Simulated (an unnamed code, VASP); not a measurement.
## GaN: VASP beside the unnamed code

```
Ga N
1.0
     0.00000    2.12090    2.12090
     2.12090    0.00000    2.12090
     2.12090    2.12090    0.00000
Ga N
1 1
Cartesian
  0.0000 0.0000 0.0000
  2.1209 2.1209 2.1209
```

Alike in both runs: task single point; functional HSE06; k mesh 6 × 6 × 6; occupations fermi-dirac, width 0.05 eV; no spin polarisation.

|  | VASP | unnamed code |
| --- | --- | --- |
| version | VASP 6.6.1 | unnamed code |
| potentials or method | VASP PAW PBE potentials, release 64 (Ga_d, N) | unnamed-code PAW |
| plane-wave cutoff (eV) | 520 | 420 |
| valence electrons in the cell | 18 | 18 |

```tsv
	VASP	unnamed code	unnamed code less VASP
gap on the k mesh at the Fermi level (eV)	1.76	1.76	+0.009
least direct gap on the mesh (eV)	3.91	3.90	-0.007
pressure (GPa)	-4.6	-5.6	-1.07
```

The k mesh is coarse, so the values compare programs but aren't converged.

Time and hardware:

- unnamed code: 8.7 s of wall time on 1 NVIDIA H100 GPU, with 2 threads of an AMD EPYC 7R13 (Zen 3).

Each time is that of a single run on a host shared with other jobs, which can slow it. A time includes anything else that the run computed. The unnamed code was a development build.
